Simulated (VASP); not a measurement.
# BP in VASP: single point with PBE+D4

Aim: the single point of BP with PBE+D4.

Program: VASP 6.6.1. These are calculated values, not measurements. Logs are shortened: lines on timing, memory, paths and dates and some standing lists are left out, and cuts for length are marked.

## Step 1: The cell of the first run

The cell holds a slab with vacuum, 2 atoms: a = 3.261 Å, b = 3.261 Å, c = 21.320 Å, α = 90.00°, β = 90.00°, γ = 120.00°.

## Step 2: Single point, PBE+D4

Input file INCAR:

```
SYSTEM = BP
PREC = Accurate ; ENCUT = 420
EDIFF = 1E-6 ; ISMEAR = 0
SIGMA = 0.04 ; LREAL = .FALSE.
LASPH = .TRUE. ; NELM = 120
ALGO = Normal ; ISIF = 2
LWAVE = .FALSE. ; LCHARG = .FALSE.
LDIPOL = .TRUE. ; IDIPOL = 3
DIPOL = 0.5 0.5 0.657 ; GGA = PE
IVDW = 13 ; NBANDS = 11
GGA_COMPAT = .FALSE. ; NELMDL = -8
```

Input file KPOINTS:

```
regular mesh
0
G
  12 12 1
  0 0 0
```

Input file POSCAR:

```
BP
1.0
    3.2605965391      0.0000000000      0.0000000000
   -1.6302982695      2.8237594343      0.0000000000
    0.0000000000      0.0000000000     21.3200000000
B P
1 1
Direct
    0.3333333333      0.6666666667      0.6575438675
    0.6666666667      0.3333333333      0.6570887600
```

Potentials or basis: VASP PAW PBE potentials, release 64 (B, P).

Run with:

```sh
cat potpaw_PBE.64/B/POTCAR potpaw_PBE.64/P/POTCAR > POTCAR
mpirun -np 1 vasp_std > vasp.out
```

OUTCAR:

```text
SYSTEM = BP
   PREC = Accurate
   ENCUT = 420
   EDIFF = 1E-6
   ISMEAR = 0
   LREAL = .FALSE.
   LASPH = .TRUE.
   NELM = 120
   ISIF = 2
   GGA = PE
   IVDW = 13
   NELMDL = -8

 ion  position               nearest neighbor table
   1  0.333  0.667  0.658-   2 1.88   2 1.88   2 1.88
   2  0.667  0.333  0.657-   1 1.88   1 1.88   1 1.88

  LATTYP: Found a hexagonal cell.
 ALAT       =     3.2605965391
 C/A-ratio  =     6.5386808041

  Lattice vectors:

 A1 = (   3.2605965391,   0.0000000000,   0.0000000000)
 A2 = (  -1.6302982695,   2.8237594343,   0.0000000000)
 A3 = (   0.0000000000,   0.0000000000,  21.3200000000)

Analysis of symmetry for initial positions (statically):
=====================================================================
 Subroutine PRICEL returns:
 Original cell was already a primitive cell.

 Routine SETGRP: Setting up the symmetry group for a
 hexagonal supercell.

 Subroutine GETGRP returns: Found  6 space group operations
 (whereof  6 operations were pure point group operations)
 out of a pool of 24 trial point group operations.

The static configuration has the point symmetry C_3v.

Analysis of symmetry for dynamics (positions and initial velocities):
=====================================================================
 Subroutine PRICEL returns:
 Original cell was already a primitive cell.

 Routine SETGRP: Setting up the symmetry group for a
 hexagonal supercell.

 Subroutine GETGRP returns: Found  6 space group operations
 (whereof  6 operations were pure point group operations)
 out of a pool of 24 trial point group operations.

The dynamic configuration has the point symmetry C_3v.

 Subroutine INISYM returns: Found  6 space group operations
 (whereof  6 operations are pure point group operations),
 and found     1 'primitive' translations

----------------------------------------------------------------------------------------

                                     Primitive cell

  volume of cell :     196.2962

  direct lattice vectors                    reciprocal lattice vectors
     3.260596539  0.000000000  0.000000000     0.306692345  0.177068908  0.000000000
    -1.630298269  2.823759434  0.000000000     0.000000000  0.354137816  0.000000000
     0.000000000  0.000000000 21.320000000     0.000000000  0.000000000  0.046904315

  length of vectors
     3.260596539  3.260596539 21.320000000     0.354137816  0.354137816  0.046904315

  position of ions in fractional coordinates (direct lattice)
     0.333333333  0.666666667  0.657543868
     0.666666667  0.333333333  0.657088760

  ion indices of the primitive-cell ions
   primitive index   ion index
                 1           1
                 2           2

----------------------------------------------------------------------------------------

 KPOINTS: regular mesh

Automatic generation of k-mesh.
 Grid dimensions read from file:
 generate k-points for:   12   12    1

 Generating k-lattice:

  Cartesian coordinates                     Fractional coordinates (reciprocal lattice)
     0.025557695  0.014755742  0.000000000     0.083333333  0.000000000  0.000000000
     0.000000000  0.029511485  0.000000000     0.000000000  0.083333333  0.000000000
     0.000000000  0.000000000  0.046904315     0.000000000  0.000000000  1.000000000

  Length of vectors
     0.029511485  0.029511485  0.046904315

  Shift w.r.t. Gamma in fractional coordinates (k-lattice)
     0.000000000  0.000000000  0.000000000

 Subroutine IBZKPT returns following result:
 ===========================================

 Found     19 irreducible k-points:

 Following reciprocal coordinates:
            Coordinates               Weight
  0.000000  0.000000  0.000000      1.000000
  0.083333 -0.000000  0.000000      6.000000
  0.166667 -0.000000  0.000000      6.000000
  0.250000 -0.000000  0.000000      6.000000
  0.333333 -0.000000  0.000000      6.000000
  0.416667  0.000000  0.000000      6.000000
[... 11 lines left out ...]
  0.333333  0.250000  0.000000     12.000000
  0.333333  0.333333  0.000000      2.000000
   k-points           NKPTS =     19   k-points in BZ     NKDIM =     19   number of bands    NBANDS=     11
   number of dos      NEDOS =    301   number of ions     NIONS =      2
   total plane-waves  NPLWV =  82944
   dimension x,y,z NGX =    24 NGY =   24 NGZ =  144
   dimension x,y,z NGXF=    48 NGYF=   48 NGZF=  288
   ions per type =               1   1
   NGX,Y,Z   is equivalent  to a cutoff of  12.24, 12.24, 11.23 a.u.
   NGXF,Y,Z  is equivalent  to a cutoff of  24.47, 24.47, 22.46 a.u.
 SYSTEM =  BP
   PREC   = accura    normal or accurate (medium, high low for compatibility)
   ISTART =      0    job   : 0-new  1-cont  2-samecut
   ICHARG =      2    charge: 1-file 2-atom 10-const
   ISPIN  =      1    spin polarized calculation?
   LNONCOLLINEAR =      F non collinear calculations
   LSORBIT =      F    spin-orbit coupling
   LASPH  =      T    aspherical Exc in radial PAW
   ENCUT  =  420.0 eV  30.87 Ry    5.56 a.u.   5.45  5.45 35.63*2*pi/ulx,y,z
   NELM   =    120;   NELMIN=  2; NELMDL= -8     # of ELM steps
   EDIFF  = 0.1E-05   stopping-criterion for ELM
   LREAL  =      F    real-space projection
   EDIFFG = 0.1E-04   stopping-criterion for IOM
   NSW    =      0    number of steps for IOM
   IBRION =     -1    ionic relax: 0-MD 1-quasi-New 2-CG
   NFREE  =      0    steps in history (QN), initial steepest desc. (CG)
   ISIF   =      2    stress and relaxation
   ISYM   =      2    0-nonsym 1-usesym 2-fastsym
   POTIM  = 0.5000    time-step for ionic-motion
   TEBEG  =    0.0;   TEEND  =   0.0 temperature during run
   PSTRESS=    0.0 pullay stress
   NELECT =       8.0000    total number of electrons
   NUPDOWN=      -1.0000    fix difference up-down
   EMIN   =  10.00;   EMAX   =-10.00  energy-range for DOS
   EFERMI =   0.00;   METHOD = LEGACY
   ISMEAR =     0;   SIGMA  =   0.04  broadening in eV -4-tet -1-fermi 0-gaus
   EFERMI_NEDOS =   21; number of points for ismear=-14 and -15
   IALGO  =     38    algorithm
   IMIX   =      4    mixing-type and parameters
     AMIX     =   0.40;   BMIX     =  1.00
     AMIX_MAG =   1.60;   BMIX_MAG =  1.00
  volume/ion in A,a.u.               =      98.15       662.34
  Fermi-wavevector in a.u.,A,eV,Ry     =   0.563379  1.064632  4.318437  0.317396
  Thomas-Fermi vector in A             =   1.600495
   LORBIT       =      0    0 simple, 1 ext, 2 COOP (PROOUT), +10 PAW based schemes
   GGA     = PE    functional components
   LHFCALC =     F    Hartree Fock is set to
   AEXX    =    0.0000 exact exchange contribution
   IVDW    =    13    specifies the selected vdW correction
   LEPSILON=     F    determine dielectric tensor
   LRPA    =     F    only Hartree local field effects (RPA)
 non-spin polarized calculation
 Gauss-broadening in eV      SIGMA  =   0.04
  energy-cutoff  :      420.00
  volume of cell :      196.30
 maximum number of plane-waves:      3901
 NGX is ok and might be reduce to    24
   NGX = 11   NGY = 11   NGZ = 71

 dipolmoment           0.000000      0.000000     -0.000000 electrons x Angstroem

 number of electron       7.9999999 magnetization

 dipolmoment           0.000000      0.000000      0.000133 electrons x Angstroem

 Free energy of the ion-electron system (eV)
  ---------------------------------------------------
  ext. energy  EPLUGINS =         0.00000000
  ---------------------------------------------------
  free energy    TOTEN  =       -12.14905564 eV

  energy without entropy =      -12.14905564  energy(sigma->0) =      -12.14905564

 E-fermi :  -3.5248     XC(G=0):  -2.0113

 val. band max:       -3.7212883504   @ k =   0.3333   0.3333   0.0000
 cond. band min:      -2.7712329392   @ k =   0.3333   0.3333   0.0000
 fundamental gap:      0.9500554112
 Fermi energy:        -3.5248179316

 k-point     1 :       0.0000    0.0000    0.0000
  band No.  band energies     occupation
      1     -17.1556      2.00000
      2      -7.6641      2.00000
      3      -5.3781      2.00000
      4      -5.3781      2.00000
      5       0.1348      0.00000
      6       0.8338      0.00000
      7       0.8338      0.00000
      8       1.2626      0.00000
      9       1.3626      0.00000
     10       1.5727      0.00000
     11       2.4238      0.00000

 k-point     2 :       0.0833   -0.0000    0.0000
  band No.  band energies     occupation
      1     -17.0537      2.00000
      2      -7.5538      2.00000
      3      -5.9140      2.00000
      4      -5.5732      2.00000
      5       0.2401      0.00000
      6       0.6299      0.00000
      7       1.2479      0.00000
      8       1.3906      0.00000
      9       1.6578      0.00000
     10       1.9771      0.00000
     11       2.5522      0.00000

 k-point     3 :       0.1667   -0.0000    0.0000
  band No.  band energies     occupation
      1     -16.7510      2.00000
      2      -7.2255      2.00000
      3      -7.1601      2.00000
      4      -6.0255      2.00000
      5       0.1243      0.00000
      6       0.7005      0.00000
      7       1.7713      0.00000
      8       2.0601      0.00000
      9       2.3517      0.00000
     10       2.7777      0.00000
     11       2.9589      0.00000
[... 197 lines left out ...]
 k-point    18 :       0.3333    0.2500    0.0000
  band No.  band energies     occupation
      1     -14.1279      2.00000
      2     -11.4335      2.00000
      3      -9.3741      2.00000
      4      -4.1733      2.00000
      5      -2.3501      0.00000
      6       2.5568      0.00000
      7       3.0545      0.00000
      8       4.2252      0.00000
      9       5.1850      0.00000
     10       6.1574      0.00000
     11       6.3545      0.00000

 k-point    19 :       0.3333    0.3333    0.0000
  band No.  band energies     occupation
      1     -13.8922      2.00000
      2     -11.5130      2.00000
      3      -9.7671      2.00000
      4      -3.7213      2.00000
      5      -2.7712      0.00000
      6       2.7186      0.00000
      7       3.3971      0.00000
      8       4.6603      0.00000
      9       5.5424      0.00000
     10       6.7096      0.00000
     11       6.7624      0.00000

------------------------ aborting loop because EDIFF is reached ----------------------------------------

 vacuum level on the upper side and lower side of the slab       (xc-potential included)        -0.136        -0.137

  DFT-D4 for vdW energy calculation

  Edisp (eV):   -0.29294

  FORCE on cell =-STRESS in cart. coord.  units (eV):
  Direction    XX          YY          ZZ          XY          YZ          ZX
  --------------------------------------------------------------------------------------
  -------------------------------------------------------------------------------------
  Total      -1.79702    -1.79702    -0.00486    -0.00000     0.00000    -0.00000
  in kB     -14.66734   -14.66734    -0.03969    -0.00000     0.00000    -0.00000
  external pressure =       -9.79 kB  Pullay stress =        0.00 kB

 VOLUME and BASIS-vectors are now :
 -----------------------------------------------------------------------------
  energy-cutoff  :      420.00
  volume of cell :      196.30
      direct lattice vectors                 reciprocal lattice vectors
     3.260596539  0.000000000  0.000000000     0.306692345  0.177068908  0.000000000
    -1.630298269  2.823759434  0.000000000     0.000000000  0.354137816  0.000000000
     0.000000000  0.000000000 21.320000000     0.000000000  0.000000000  0.046904315

 POSITION                                       TOTAL-FORCE (eV/Angst)
 -----------------------------------------------------------------------------------
     -0.00000      1.88251     14.01884        -0.000000      0.000000     -0.027682
      1.63030      0.94125     14.00913         0.000000      0.000000      0.027682
 -----------------------------------------------------------------------------------
    total drift:                               -0.000000      0.000000     -0.000160

  FREE ENERGIE OF THE ION-ELECTRON SYSTEM (eV)
  ---------------------------------------------------
  free  energy   TOTEN  =       -12.4420005417 eV

  energy  without entropy=      -12.4420005417  energy(sigma->0) =      -12.44200054

 vacuum level on the upper side and lower side of the slab         1.341         1.338
```

It took 46 s on 1 thread of Intel Xeon 8481C, shared host; peak memory 0.27 GiB.

What came out:

```
Free energy                : -12.4420 eV
Largest force              : 0.028 eV/Å
Band gap on the k mesh     : 0.95 eV
Dispersion energy per atom : -0.146 eV
```

Forces on the atoms (eV/Å):
```
B    0.000  0.000 -0.028
P    0.000  0.000  0.028
```

Levels at points of the mesh, in eV from the valence-band top:
```tsv
k point	band 2	band 3	band 4	band 5	band 6	band 7
(0.00, 0.00, 0.00)	-3.94	-1.66	-1.66	3.86	4.56	4.56
(0.50, 0.00, 0.00)	-8.14	-3.57	-0.99	1.51	2.72	7.82
```
